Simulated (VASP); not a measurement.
# CuB16P16 (a cell with a defect) in VASP: single point with PBE

Aim: the single point of CuB16P16 (a cell with a defect) with PBE.

All numbers are computed with VASP 6.6.1; they aren't measurements. Logs are shortened: lines on timing, memory, paths and dates and some standing lists are left out, and cuts for length are marked.

## 1. The cell of the first run

The cell holds a defect, 33 atoms: a = 7.878 Å, b = 7.878 Å, c = 7.878 Å, α = 109.47°, β = 109.47°, γ = 109.47°.

## 2. Single point, PBE

The input, INCAR:

```
ALGO     = Normal         # electronic algorithm
EDIFF    = 1E-6           # SCF threshold, eV
ENCUT    = 520            # plane-wave cutoff, eV
GGA      = PE             # functional
GGA_COMPAT= False        
ISIF     = 2              # what is computed and relaxed
ISMEAR   = -1             # smearing method
LASPH    = True           # aspherical terms in the spheres
LCHARG   = False          # write CHGCAR
LREAL    = Auto         
LWAVE    = False          # write WAVECAR
NBANDS   = 92             # bands
NELECT   = 138.0        
NELM     = 120            # most SCF steps
PREC     = Accurate       # precision mode
SIGMA    = 0.01           # smearing width, eV
```

The input, KPOINTS:

```
Automatic mesh
0
Gamma
  1 1 1
  0.25 0.25 0.25
```

The input, POSCAR:

```
CuB16P16
1.0
   -4.5480984000      4.5480984000     -4.5480984000
    4.5480984000      4.5480984000      4.5480984000
    4.5480984000     -4.5480984000     -4.5480984000
B P Cu
16 16 1
Direct
    0.0027580298      0.0011784771     -0.0003094013
   -0.0031394741      0.2471256629      0.7478524078
   -0.0031485236      0.4982318951      0.4967361653
    0.0027554350      0.7500812560      0.2508045179
    0.2486895103      0.0019095042      0.7485842674
    0.2479550746      0.2471128413      0.4967276021
    0.2486940816      0.4989653893      0.2515163284
    0.2386033126      0.7500642464     -0.0003220840
    0.4998053877      0.0011729340      0.5026308246
    0.4998098303      0.2530162628      0.2507876899
    0.4998069106      0.4888590459     -0.0003184911
    0.4997962124      0.7500453019      0.7384609308
    0.7609969494      0.0112770636      0.2608893152
    0.7508971864      0.2530062339     -0.0003224423
    0.7516494874      0.4989651767      0.7485828886
    0.7509052074      0.7500729162      0.5026282003
   -0.0002053808      0.0000691211      0.7496837138
    0.0043216844      0.2545885622      0.5042045157
   -0.0002072281      0.5000649529      0.2496756694
   -0.0047133598      0.7500673416     -0.0003088964
    0.2498129068      0.0000732384      0.4996964825
    0.2498141282      0.2500738858      0.2496814910
    0.2402378293      0.4905095770     -0.0003156288
    0.2402392716      0.7500739909      0.7401100960
    0.4997930876      0.0096277903      0.2592384492
    0.4997963145      0.2455506434     -0.0003173261
    0.4997978697      0.4904886267      0.7401063345
    0.4998022148      0.7500716828      0.4951666947
    0.7593860169      0.0096516764     -0.0003012043
    0.7498058086      0.2500613209      0.7496782153
    0.7498047408      0.5000737554      0.4996857568
    0.7593600881      0.7500600409      0.2592433848
    0.4998005190      0.7500458072     -0.0003465996
```

Potentials or basis: VASP PAW PBE potentials, release 64 (B, P, Cu).

Run with:

```bash
$ cat potpaw_PBE.64/B/POTCAR potpaw_PBE.64/P/POTCAR potpaw_PBE.64/Cu/POTCAR > POTCAR
$ mpirun -np 1 vasp_std > vasp.out
```

OUTCAR:

```text
EDIFF = 1E-6
   ENCUT = 520
   GGA = PE
   ISIF = 2
   ISMEAR = -1
   LASPH = True
   LREAL = Auto
   NELECT = 138.0
   NELM = 120
   PREC = Accurate

 ion  position               nearest neighbor table
   1  0.003  0.001  1.000-  29 1.94  22 1.96  17 1.96  20 1.96
   2  0.997  0.247  0.748-  23 1.94  30 1.96  17 1.96  18 1.96
   3  0.997  0.498  0.497-  24 1.94  31 1.96  19 1.96  18 1.96
   4  0.003  0.750  0.251-  32 1.94  21 1.96  19 1.96  20 1.96
   5  0.249  0.002  0.749-  24 1.94  17 1.96  21 1.96  26 1.96
   6  0.248  0.247  0.497-  27 1.94  21 1.96  22 1.96  18 1.96
   7  0.249  0.499  0.252-  23 1.94  22 1.96  19 1.96  28 1.96
   8  0.239  0.750  1.000-  20 1.92  23 2.05  25 2.05  24 2.05  33 2.06
   9  0.500  0.001  0.503-  25 1.94  30 1.96  21 1.96  28 1.96
  10  0.500  0.253  0.251-  25 1.94  22 1.96  31 1.96  26 1.96
  11  0.500  0.489  1.000-  26 1.92  32 2.05  27 2.05  23 2.05  33 2.06
  12  0.500  0.750  0.738-  28 1.92  27 2.05  24 2.05  29 2.05  33 2.06
  13  0.761  0.011  0.261-  18 1.92  25 2.05  29 2.05  32 2.05  33 2.06
  14  0.751  0.253  1.000-  29 1.94  19 1.96  30 1.96  26 1.96
  15  0.752  0.499  0.749-  27 1.94  31 1.96  30 1.96  20 1.96
  16  0.751  0.750  0.503-  32 1.94  17 1.96  31 1.96  28 1.96
  17  1.000  0.000  0.750-   2 1.96  16 1.96   5 1.96   1 1.96
  18  0.004  0.255  0.504-  13 1.92   6 1.96   2 1.96   3 1.96
  19  1.000  0.500  0.250-  14 1.96   3 1.96   4 1.96   7 1.96
  20  0.995  0.750  1.000-   8 1.92  15 1.96   4 1.96   1 1.96
  21  0.250  0.000  0.500-   4 1.96   9 1.96   6 1.96   5 1.96
  22  0.250  0.250  0.250-  10 1.96   1 1.96   6 1.96   7 1.96
  23  0.240  0.491  1.000-   7 1.94   2 1.94   8 2.05  11 2.05  33 2.36
  24  0.240  0.750  0.740-   5 1.94   3 1.94  12 2.05   8 2.05  33 2.36
  25  0.500  0.010  0.259-  10 1.94   9 1.94  13 2.05   8 2.05  33 2.36
  26  0.500  0.246  1.000-  11 1.92  10 1.96   5 1.96  14 1.96
  27  0.500  0.490  0.740-   6 1.94  15 1.94  12 2.05  11 2.05  33 2.36
  28  0.500  0.750  0.495-  12 1.92   9 1.96  16 1.96   7 1.96
  29  0.759  0.010  1.000-  14 1.94   1 1.94  13 2.05  12 2.05  33 2.36
  30  0.750  0.250  0.750-   2 1.96   9 1.96  14 1.96  15 1.96
  31  0.750  0.500  0.500-   3 1.96  10 1.96  16 1.96  15 1.96
  32  0.759  0.750  0.259-  16 1.94   4 1.94  11 2.05  13 2.05  33 2.36
  33  0.500  0.750  1.000-  12 2.06  11 2.06   8 2.06  13 2.06  27 2.36  23 2.36  24 2.36  32 2.36
                            29 2.36  25 2.36

  LATTYP: Found a body centered cubic cell.
 ALAT       =     9.0961968000

  Lattice vectors:

 A1 = (  -4.5480984000,   4.5480984000,  -4.5480984000)
 A2 = (   4.5480984000,   4.5480984000,   4.5480984000)
 A3 = (   4.5480984000,  -4.5480984000,  -4.5480984000)

Analysis of symmetry for initial positions (statically):
=====================================================================
 Subroutine PRICEL returns:
 Original cell was already a primitive cell.

 Routine SETGRP: Setting up the symmetry group for a
 body centered cubic supercell.

 Subroutine GETGRP returns: Found  1 space group operations
 (whereof  1 operations were pure point group operations)
 out of a pool of 48 trial point group operations.

The static configuration has the point symmetry C_1 .

Analysis of symmetry for dynamics (positions and initial velocities):
=====================================================================
 Subroutine PRICEL returns:
 Original cell was already a primitive cell.

 Routine SETGRP: Setting up the symmetry group for a
 body centered cubic supercell.

 Subroutine GETGRP returns: Found  1 space group operations
 (whereof  1 operations were pure point group operations)
 out of a pool of 48 trial point group operations.

The dynamic configuration has the point symmetry C_1 .

 Subroutine INISYM returns: Found  1 space group operations
 (whereof  1 operations are pure point group operations),
 and found     1 'primitive' translations

----------------------------------------------------------------------------------------

                                     Primitive cell

  volume of cell :     376.3133

  direct lattice vectors                    reciprocal lattice vectors
    -4.548098400  4.548098400 -4.548098400     0.000000000  0.109936056 -0.109936056
     4.548098400  4.548098400  4.548098400     0.109936056  0.109936056  0.000000000
     4.548098400 -4.548098400 -4.548098400     0.109936056  0.000000000 -0.109936056

  length of vectors
     7.877537507  7.877537507  7.877537507     0.155473061  0.155473061  0.155473061

  position of ions in fractional coordinates (direct lattice)
     0.002758030  0.001178477  0.999690599
     0.996860526  0.247125663  0.747852408
     0.996851476  0.498231895  0.496736165
     0.002755435  0.750081256  0.250804518
     0.248689510  0.001909504  0.748584267
     0.247955075  0.247112841  0.496727602
[... 25 lines left out ...]
     0.759360088  0.750060041  0.259243385
     0.499800519  0.750045807  0.999653400

  ion indices of the primitive-cell ions
   primitive index   ion index
                 1           1
                 2           2
                 3           3
                 4           4
                 5           5
                 6           6
[... 25 lines left out ...]
                32          32
                33          33

----------------------------------------------------------------------------------------

 KPOINTS: Automatic mesh

Automatic generation of k-mesh.
 Grid dimensions read from file:
 generate k-points for:    1    1    1

 Generating k-lattice:

  Cartesian coordinates                     Fractional coordinates (reciprocal lattice)
     0.000000000  0.109936056 -0.109936056     1.000000000  0.000000000  0.000000000
     0.109936056  0.109936056  0.000000000     0.000000000  1.000000000  0.000000000
     0.109936056  0.000000000 -0.109936056     0.000000000  0.000000000  1.000000000

  Length of vectors
     0.155473061  0.155473061  0.155473061

  Shift w.r.t. Gamma in fractional coordinates (k-lattice)
     0.250000000  0.250000000  0.250000000

 Subroutine IBZKPT returns following result:
 ===========================================

 Found      1 irreducible k-points:

 Following reciprocal coordinates:
            Coordinates               Weight
  0.250000  0.250000  0.250000      2.000000
   k-points           NKPTS =      1   k-points in BZ     NKDIM =      1   number of bands    NBANDS=     92
   number of dos      NEDOS =    301   number of ions     NIONS =     33
   total plane-waves  NPLWV = 216000
   dimension x,y,z NGX =    60 NGY =   60 NGZ =   60
   dimension x,y,z NGXF=   120 NGYF=  120 NGZF=  120
   ions per type =              16  16   1
   NGX,Y,Z   is equivalent  to a cutoff of  12.66, 12.66, 12.66 a.u.
   NGXF,Y,Z  is equivalent  to a cutoff of  25.32, 25.32, 25.32 a.u.
 SYSTEM =  unknown system
   PREC   = accura    normal or accurate (medium, high low for compatibility)
   ISTART =      0    job   : 0-new  1-cont  2-samecut
   ICHARG =      2    charge: 1-file 2-atom 10-const
   ISPIN  =      1    spin polarized calculation?
   LNONCOLLINEAR =      F non collinear calculations
   LSORBIT =      F    spin-orbit coupling
   LASPH  =      T    aspherical Exc in radial PAW
   ENCUT  =  520.0 eV  38.22 Ry    6.18 a.u.  14.65 14.65 14.65*2*pi/ulx,y,z
   NELM   =    120;   NELMIN=  2; NELMDL= -5     # of ELM steps
   EDIFF  = 0.1E-05   stopping-criterion for ELM
   LREAL  =      T    real-space projection
   EDIFFG = 0.1E-04   stopping-criterion for IOM
   NSW    =      0    number of steps for IOM
   IBRION =     -1    ionic relax: 0-MD 1-quasi-New 2-CG
   NFREE  =      0    steps in history (QN), initial steepest desc. (CG)
   ISIF   =      2    stress and relaxation
   ISYM   =      2    0-nonsym 1-usesym 2-fastsym
   POTIM  = 0.5000    time-step for ionic-motion
   TEBEG  =    0.0;   TEEND  =   0.0 temperature during run
   PSTRESS=    0.0 pullay stress
   NELECT =     138.0000    total number of electrons
   NUPDOWN=      -1.0000    fix difference up-down
   EMIN   =  10.00;   EMAX   =-10.00  energy-range for DOS
   EFERMI =   0.00;   METHOD = LEGACY
   ISMEAR =    -1;   SIGMA  =   0.01  broadening in eV -4-tet -1-fermi 0-gaus
   EFERMI_NEDOS =   21; number of points for ismear=-14 and -15
   IALGO  =     38    algorithm
   IMIX   =      4    mixing-type and parameters
     AMIX     =   0.40;   BMIX     =  1.00
     AMIX_MAG =   1.60;   BMIX_MAG =  1.00
  volume/ion in A,a.u.               =      11.40        76.95
  Fermi-wavevector in a.u.,A,eV,Ry     =   1.171794  2.214370 18.682182  1.373102
  Thomas-Fermi vector in A             =   2.308233
   LORBIT       =      0    0 simple, 1 ext, 2 COOP (PROOUT), +10 PAW based schemes
   GGA     = PE    functional components
   LHFCALC =     F    Hartree Fock is set to
   AEXX    =    0.0000 exact exchange contribution
   IVDW    =     0    specifies the selected vdW correction
   LEPSILON=     F    determine dielectric tensor
   LRPA    =     F    only Hartree local field effects (RPA)
 non-spin polarized calculation
  energy-cutoff  :      520.00
  volume of cell :      376.31
 maximum number of plane-waves:     10168
 NGX is ok and might be reduce to    60
   NGX = 29   NGY = 29   NGZ = 29

 number of electron     137.9999998 magnetization

 Free energy of the ion-electron system (eV)
  ---------------------------------------------------
  ext. energy  EPLUGINS =         0.00000000
  ---------------------------------------------------
  free energy    TOTEN  =      -213.06746009 eV

  energy without entropy =     -213.06746009  energy(sigma->0) =     -213.06746009

 E-fermi :   7.2239     XC(G=0): -11.0219

 val. band max:        6.9409204200   @ k =   0.2500   0.2500   0.2500
 cond. band min:       9.9201215912   @ k =   0.2500   0.2500   0.2500
 fundamental gap:      2.9792011712
 Fermi energy:         7.2239129884

 k-point     1 :       0.2500    0.2500    0.2500
  band No.  band energies     occupation
      1      -6.8980      2.00000
      2      -6.6561      2.00000
      3      -6.6560      2.00000
      4      -6.6559      2.00000
      5      -4.2790      2.00000
      6      -4.2789      2.00000
[... 73 lines left out ...]
     80      10.3350      0.00000
     81      10.3351      0.00000
 [bands above 81 left out]

------------------------ aborting loop because EDIFF is reached ----------------------------------------

  FORCE on cell =-STRESS in cart. coord.  units (eV):
  Direction    XX          YY          ZZ          XY          YZ          ZX
  --------------------------------------------------------------------------------------
  -------------------------------------------------------------------------------------
  Total        0.4688657      0.4652574      0.4503071      0.0023527     -0.0054990      0.0054012
  in kB        1.9962252      1.9808627      1.9172106      0.0100167     -0.0234122      0.0229958
  external PRESSURE =       1.9647662 kB  Pullay stress =       0.0000000 kB

 VOLUME and BASIS-vectors are now :
 -----------------------------------------------------------------------------
  energy-cutoff  :      520.00
  volume of cell :      376.31
      direct lattice vectors                 reciprocal lattice vectors
    -4.548098400  4.548098400 -4.548098400     0.000000000  0.109936056 -0.109936056
     4.548098400  4.548098400  4.548098400     0.109936056  0.109936056  0.000000000
     4.548098400 -4.548098400 -4.548098400     0.109936056  0.000000000 -0.109936056

 POSITION                                       TOTAL-FORCE (eV/Angst)
 -----------------------------------------------------------------------------------
      4.53951     -4.52879     -4.55388         0.000954     -0.000018      0.001039
     -0.00856      2.25647     -6.81117         0.000431     -0.000204     -0.001167
     -0.00857      4.54058     -4.52698         0.000218      0.001218     -0.000407
      4.53959      2.28329      2.25823         0.000241     -0.001965     -0.000676
      2.28226     -2.26489     -4.52701        -0.001463     -0.000188      0.000491
      2.25534     -0.00755     -2.26300        -0.000283      0.001664     -0.002009
[... 25 lines left out ...]
      1.13677      5.68593     -1.22136         0.000801      0.001438      0.004081
      5.68466      1.13790     -3.40838         0.000857      0.000859      0.000251
 -----------------------------------------------------------------------------------
    total drift:                                0.000052      0.005834      0.010595

  FREE ENERGIE OF THE ION-ELECTRON SYSTEM (eV)
  ---------------------------------------------------
  free  energy   TOTEN  =      -213.0674600937 eV

  energy  without entropy=     -213.0674600937  energy(sigma->0) =     -213.06746009
```

Run time: 1.7 min. Hardware: 1 thread of Intel Xeon (Emerald Rapids), shared host; peak memory 0.47 GiB.

What came out:

```
Free energy   : -213.0675 eV
Largest force : 0.015 eV/Å
```

Forces in eV/Å, atoms in the order of the input:
```
B    0.001  0.000  0.001
B    0.000  0.000 -0.001
B    0.000  0.001  0.000
B    0.000 -0.002 -0.001
B   -0.001  0.000  0.000
B    0.000  0.002 -0.002
B   -0.001 -0.001  0.000
B    0.009 -0.009  0.008
B    0.000  0.001  0.001
B    0.001 -0.002 -0.002
B   -0.008 -0.008 -0.008
B   -0.006  0.009  0.008
B    0.007  0.008 -0.009
B   -0.001  0.002 -0.001
B   -0.001 -0.002  0.001
B   -0.002  0.001 -0.001
P   -0.001  0.000  0.000
P   -0.001 -0.002  0.002
P    0.000  0.001  0.001
P   -0.002  0.003 -0.001
P    0.000  0.000  0.001
P    0.000  0.000  0.001
P    0.000  0.004  0.000
P    0.000 -0.001 -0.003
P   -0.004  0.000 -0.001
P    0.000  0.001  0.001
P    0.004  0.000 -0.001
P    0.001 -0.002 -0.001
P   -0.001 -0.005  0.000
P    0.001  0.000  0.001
P    0.000  0.000  0.001
P    0.001  0.001  0.004
Cu   0.001  0.001  0.000
```

Levels at points of the mesh, in eV from the Fermi level:
| k point | band 66 | band 67 | band 68 | band 69 | band 70 | band 71 | band 72 | band 73 |
| --- | --- | --- | --- | --- | --- | --- | --- | --- |
| (0.25, 0.25, 0.25) | -0.48 | -0.48 | -0.28 | -0.28 | 2.70 | 2.83 | 2.83 | 2.83 |

Caveat: the k points lie up to 0.98 Å⁻¹ apart, too coarse for converged energies, forces and pressures; the cell carries a net charge on a neutralising background, which shifts energy and pressure; the cell is charged against a uniform background, so pressure and absolute levels hang on convention.
